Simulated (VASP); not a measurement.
# CsZnSbO3 (P-6m2) in VASP: notebook

Runs on CsZnSbO3. Level: PBE. Tasks: single point.

Everything below comes from runs of VASP 6.6.1. Logs are shortened: lines on timing, memory, paths and dates and some standing lists are left out, and cuts for length are marked.

### 1 The cell of the first run

The structure is hexagonal, space group P-6m2 (No. 187). The conventional cell has a = 5.986 Å, b = 5.986 Å, c = 3.116 Å, α = 90.00°, β = 90.00°, γ = 120.00°. Cs (site symmetry -6m2) has 2 Cs at 3.12 Å and 12 O at 3.37 Å and 3 Sb at 3.46 Å and 3 Zn at 3.46 Å within 4.1 Å. Zn (site symmetry -6m2) has 6 O at 2.29 Å and 2 Zn at 3.12 Å within 3.2 Å. Within 3.2 Å of Sb (site symmetry -6m2) lie 6 O at 2.37 Å and 2 Sb at 3.12 Å. O (site symmetry mm2) has 2 Zn at 2.29 Å and 2 Sb at 2.37 Å and 6 O at 2.90 to 3.12 Å within 3.2 Å.

The cell was generated, and may not be a known phase.

### 2 Single point, PBE

The input, INCAR:

```
PREC = Accurate
ENCUT = 600
EDIFF = 1E-6
ISMEAR = 0
SIGMA = 0.15
LREAL = False
LASPH = True
NELM = 120
ALGO = Normal
ISIF = 2
LWAVE = False
LCHARG = False
GGA = PE
NBANDS = 31
GGA_COMPAT = False
```

The input, KPOINTS:

```
Automatic mesh
0
Gamma
  3 3 3
```

The input, POSCAR:

```
CsZnSbO3
1.0
    5.9857514317      0.0000000000      0.0000000000
   -2.9928757158      5.1838128006      0.0000000000
    0.0000000000      0.0000000000      3.1164852488
Cs Zn Sb O
1 1 1 3
Direct
    0.0000000000      0.0000000000      0.0000000000
    0.6666666667      0.3333333333      0.0000000000
    0.3333333333      0.6666666667      0.0000000000
    0.5051420731      0.0102841462      0.5000000000
    0.9897158538      0.4948579269      0.5000000000
    0.5051420731      0.4948579269      0.5000000000
```

Potentials or basis: VASP PAW PBE potentials, release 64 (Cs_sv, Zn, Sb, O).

On the command line:

```sh
cat potpaw_PBE.64/Cs_sv/POTCAR potpaw_PBE.64/Zn/POTCAR potpaw_PBE.64/Sb/POTCAR potpaw_PBE.64/O/POTCAR > POTCAR
mpirun -np 1 vasp_std > vasp.out
```

OUTCAR:

```text
PREC = Accurate
   ENCUT = 600
   EDIFF = 1E-6
   ISMEAR = 0
   LREAL = False
   LASPH = True
   NELM = 120
   ISIF = 2
   GGA = PE

 ion  position               nearest neighbor table
   1  0.000  0.000  0.000-   3 3.46   3 3.46   3 3.46
   2  0.667  0.333  0.000-   4 2.29   4 2.29   5 2.29   5 2.29   6 2.29   6 2.29
   3  0.333  0.667  0.000-   4 2.37   4 2.37   5 2.37   5 2.37   6 2.37   6 2.37   1 3.46   1 3.46
                             1 3.46
   4  0.505  0.010  0.500-   2 2.29   2 2.29   3 2.37   3 2.37
   5  0.990  0.495  0.500-   2 2.29   2 2.29   3 2.37   3 2.37
   6  0.505  0.495  0.500-   2 2.29   2 2.29   3 2.37   3 2.37

  LATTYP: Found a hexagonal cell.
 ALAT       =     5.9857514317
 C/A-ratio  =     0.5206506291

  Lattice vectors:

 A1 = (   5.9857514317,   0.0000000000,   0.0000000000)
 A2 = (  -2.9928757158,   5.1838128006,   0.0000000000)
 A3 = (   0.0000000000,   0.0000000000,   3.1164852488)

Analysis of symmetry for initial positions (statically):
=====================================================================
 Subroutine PRICEL returns:
 Original cell was already a primitive cell.

 Routine SETGRP: Setting up the symmetry group for a
 hexagonal supercell.

 Subroutine GETGRP returns: Found 12 space group operations
 (whereof 12 operations were pure point group operations)
 out of a pool of 24 trial point group operations.

The static configuration has the point symmetry D_3h.

Analysis of symmetry for dynamics (positions and initial velocities):
=====================================================================
 Subroutine PRICEL returns:
 Original cell was already a primitive cell.

 Routine SETGRP: Setting up the symmetry group for a
 hexagonal supercell.

 Subroutine GETGRP returns: Found 12 space group operations
 (whereof 12 operations were pure point group operations)
 out of a pool of 24 trial point group operations.

The dynamic configuration has the point symmetry D_3h.

 Subroutine INISYM returns: Found 12 space group operations
 (whereof 12 operations are pure point group operations),
 and found     1 'primitive' translations

----------------------------------------------------------------------------------------

                                     Primitive cell

  volume of cell :      96.7015

  direct lattice vectors                    reciprocal lattice vectors
     5.985751432  0.000000000  0.000000000     0.167063402  0.096454100  0.000000000
    -2.992875716  5.183812801  0.000000000     0.000000000  0.192908201  0.000000000
     0.000000000  0.000000000  3.116485249     0.000000000  0.000000000  0.320874293

  length of vectors
     5.985751432  5.985751432  3.116485249     0.192908201  0.192908201  0.320874293

  position of ions in fractional coordinates (direct lattice)
     0.000000000  0.000000000  0.000000000
     0.666666667  0.333333333  0.000000000
     0.333333333  0.666666667  0.000000000
     0.505142073  0.010284146  0.500000000
     0.989715854  0.494857927  0.500000000
     0.505142073  0.494857927  0.500000000

  ion indices of the primitive-cell ions
   primitive index   ion index
                 1           1
                 2           2
                 3           3
                 4           4
                 5           5
                 6           6

----------------------------------------------------------------------------------------

 KPOINTS: Automatic mesh

Automatic generation of k-mesh.
 Grid dimensions read from file:
 generate k-points for:    3    3    3

 Generating k-lattice:

  Cartesian coordinates                     Fractional coordinates (reciprocal lattice)
     0.055687801  0.032151367  0.000000000     0.333333333  0.000000000  0.000000000
     0.000000000  0.064302734  0.000000000     0.000000000  0.333333333  0.000000000
     0.000000000  0.000000000  0.106958098     0.000000000  0.000000000  0.333333333

  Length of vectors
     0.064302734  0.064302734  0.106958098

  Shift w.r.t. Gamma in fractional coordinates (k-lattice)
     0.000000000  0.000000000  0.000000000

 Subroutine IBZKPT returns following result:
 ===========================================

 Found      6 irreducible k-points:

 Following reciprocal coordinates:
            Coordinates               Weight
  0.000000  0.000000  0.000000      1.000000
  0.333333  0.000000  0.000000      6.000000
  0.333333  0.333333  0.000000      2.000000
  0.000000  0.000000  0.333333      2.000000
  0.333333  0.000000  0.333333     12.000000
  0.333333  0.333333  0.333333      4.000000
   k-points           NKPTS =      6   k-points in BZ     NKDIM =      6   number of bands    NBANDS=     31
   number of dos      NEDOS =    301   number of ions     NIONS =      6
   total plane-waves  NPLWV =  64512
   dimension x,y,z NGX =    48 NGY =   48 NGZ =   28
   dimension x,y,z NGXF=    96 NGYF=   96 NGZF=   56
   ions per type =               1   1   1   3
   NGX,Y,Z   is equivalent  to a cutoff of  13.33, 13.33, 14.94 a.u.
   NGXF,Y,Z  is equivalent  to a cutoff of  26.66, 26.66, 29.87 a.u.
 SYSTEM =  unknown system
   PREC   = accura    normal or accurate (medium, high low for compatibility)
   ISTART =      0    job   : 0-new  1-cont  2-samecut
   ICHARG =      2    charge: 1-file 2-atom 10-const
   ISPIN  =      1    spin polarized calculation?
   LNONCOLLINEAR =      F non collinear calculations
   LSORBIT =      F    spin-orbit coupling
   LASPH  =      T    aspherical Exc in radial PAW
   ENCUT  =  600.0 eV  44.10 Ry    6.64 a.u.  11.96 11.96  6.22*2*pi/ulx,y,z
   NELM   =    120;   NELMIN=  2; NELMDL= -5     # of ELM steps
   EDIFF  = 0.1E-05   stopping-criterion for ELM
   LREAL  =      F    real-space projection
[... 7 lines left out ...]
   TEBEG  =    0.0;   TEEND  =   0.0 temperature during run
   PSTRESS=    0.0 pullay stress
   NELECT =      44.0000    total number of electrons
   NUPDOWN=      -1.0000    fix difference up-down
   EMIN   =  10.00;   EMAX   =-10.00  energy-range for DOS
   EFERMI =   0.00;   METHOD = LEGACY
   ISMEAR =     0;   SIGMA  =   0.15  broadening in eV -4-tet -1-fermi 0-gaus
   EFERMI_NEDOS =   21; number of points for ismear=-14 and -15
   IALGO  =     38    algorithm
   IMIX   =      4    mixing-type and parameters
     AMIX     =   0.40;   BMIX     =  1.00
     AMIX_MAG =   1.60;   BMIX_MAG =  1.00
  volume/ion in A,a.u.               =      16.12       108.76
  Fermi-wavevector in a.u.,A,eV,Ry     =   1.259161  2.379470 21.571863  1.585487
  Thomas-Fermi vector in A             =   2.392735
   LORBIT       =      0    0 simple, 1 ext, 2 COOP (PROOUT), +10 PAW based schemes
   GGA     = PE    functional components
   LHFCALC =     F    Hartree Fock is set to
   AEXX    =    0.0000 exact exchange contribution
   IVDW    =     0    specifies the selected vdW correction
   LEPSILON=     F    determine dielectric tensor
   LRPA    =     F    only Hartree local field effects (RPA)
 non-spin polarized calculation
 Gauss-broadening in eV      SIGMA  =   0.15
  energy-cutoff  :      600.00
  volume of cell :       96.70
 maximum number of plane-waves:      3237
 NGX is ok and might be reduce to    48

 number of electron      43.9999989 magnetization

 Free energy of the ion-electron system (eV)
  ---------------------------------------------------
  ext. energy  EPLUGINS =         0.00000000
  ---------------------------------------------------
  free energy    TOTEN  =       -26.42748275 eV

  energy without entropy =      -26.42748275  energy(sigma->0) =      -26.42748275

 E-fermi :   5.1455     XC(G=0): -10.5329

 val. band max:        4.4807508587   @ k =   0.3333   0.3333   0.3333
 cond. band min:       5.8274847690   @ k =   0.3333   0.0000   0.0000
 fundamental gap:      1.3467339102
 Fermi energy:         5.1455268374

 k-point     1 :       0.0000    0.0000    0.0000
  band No.  band energies     occupation
      1     -17.7925      2.00000
      2     -13.4994      2.00000
      3     -12.5165      2.00000
      4     -12.5165      2.00000
      5      -4.8934      2.00000
      6      -4.8620      2.00000
[... 23 lines left out ...]
     30      11.6978      0.00000
     31      13.7345      0.00000

 k-point     2 :       0.3333    0.0000    0.0000
  band No.  band energies     occupation
      1     -17.7779      2.00000
      2     -13.3948      2.00000
      3     -12.7408      2.00000
      4     -12.5266      2.00000
      5      -4.8863      2.00000
      6      -4.7528      2.00000
[... 23 lines left out ...]
     30      12.2528      0.00000
     31      14.0633      0.00000

 k-point     3 :       0.3333    0.3333    0.0000
  band No.  band energies     occupation
      1     -17.7705      2.00000
      2     -13.2794      2.00000
      3     -12.9418      2.00000
      4     -12.5037      2.00000
      5      -4.8542      2.00000
      6      -4.5883      2.00000
[... 23 lines left out ...]
     30      12.2737      0.00000
     31      12.5132      0.00000

 k-point     4 :       0.0000    0.0000    0.3333
  band No.  band energies     occupation
      1     -17.1237      2.00000
      2     -13.0200      2.00000
      3     -12.2337      2.00000
      4     -12.2337      2.00000
      5      -5.4750      2.00000
      6      -4.3865      2.00000
[... 23 lines left out ...]
     30      11.0257      0.00000
     31      12.9785      0.00000

 k-point     5 :       0.3333    0.0000    0.3333
  band No.  band energies     occupation
      1     -17.1159      2.00000
      2     -12.8980      2.00000
      3     -12.4082      2.00000
      4     -12.2383      2.00000
      5      -5.5101      2.00000
      6      -4.8437      2.00000
[... 23 lines left out ...]
     30      11.0136      0.00000
     31      13.0182      0.00000

 k-point     6 :       0.3333    0.3333    0.3333
  band No.  band energies     occupation
      1     -17.1120      2.00000
      2     -12.7729      2.00000
      3     -12.5652      2.00000
      4     -12.2349      2.00000
      5      -5.5166      2.00000
      6      -4.9264      2.00000
[... 23 lines left out ...]
     30      11.3895      0.00000
     31      12.2960      0.00000

------------------------ aborting loop because EDIFF is reached ----------------------------------------

  FORCE on cell =-STRESS in cart. coord.  units (eV):
  Direction    XX          YY          ZZ          XY          YZ          ZX
  --------------------------------------------------------------------------------------
  -------------------------------------------------------------------------------------
  Total       -0.1518407     -0.1518407     -0.3517797     -0.0000000      0.0000000      0.0000000
  in kB       -2.5157399     -2.5157399     -5.8283864     -0.0000000      0.0000000      0.0000000
  external PRESSURE =      -3.6199554 kB  Pullay stress =       0.0000000 kB

 VOLUME and BASIS-vectors are now :
 -----------------------------------------------------------------------------
  energy-cutoff  :      600.00
  volume of cell :       96.70
      direct lattice vectors                 reciprocal lattice vectors
     5.985751432  0.000000000  0.000000000     0.167063402  0.096454100  0.000000000
    -2.992875716  5.183812801  0.000000000     0.000000000  0.192908201  0.000000000
     0.000000000  0.000000000  3.116485249     0.000000000  0.000000000  0.320874293

 POSITION                                       TOTAL-FORCE (eV/Angst)
 -----------------------------------------------------------------------------------
      0.00000      0.00000      0.00000         0.000000     -0.000000     -0.000000
      2.99288      1.72794      0.00000        -0.000000     -0.000000     -0.000000
     -0.00000      3.45588      0.00000         0.000000     -0.000000     -0.000000
      2.99288      0.05331      1.55824        -0.000000     -0.055302      0.000000
      4.44314      2.56525      1.55824         0.047893      0.027651     -0.000000
      1.54261      2.56525      1.55824        -0.047893      0.027651     -0.000000
 -----------------------------------------------------------------------------------
    total drift:                               -0.000000      0.000000     -0.000000

  FREE ENERGIE OF THE ION-ELECTRON SYSTEM (eV)
  ---------------------------------------------------
  free  energy   TOTEN  =       -26.4274827517 eV

  energy  without entropy=      -26.4274827517  energy(sigma->0) =      -26.42748275
```

It used 29 s of CPU time on 1 thread of Intel Xeon 8481C, with other jobs on the host.

What came out:

| Quantity | Value |
| --- | --- |
| Free energy | -26.4275 eV |
| Pressure | -0.4 GPa |
| Largest force | 0.055 eV/Å |
| Band gap on the k mesh | 1.35 eV (least direct gap 1.63 eV) |

Forces in eV/Å, atoms in the order of the input:
```
Cs   0.000  0.000  0.000
Zn   0.000  0.000  0.000
Sb   0.000  0.000  0.000
O    0.000 -0.055  0.000
O    0.048  0.028  0.000
O   -0.048  0.028  0.000
```

Caveat: the k points lie up to 0.67 Å⁻¹ apart; spin-orbit coupling is left out, which moves the levels of the heavy elements. A k mesh can miss the band edges.

(Continued in part 2 of 2.)
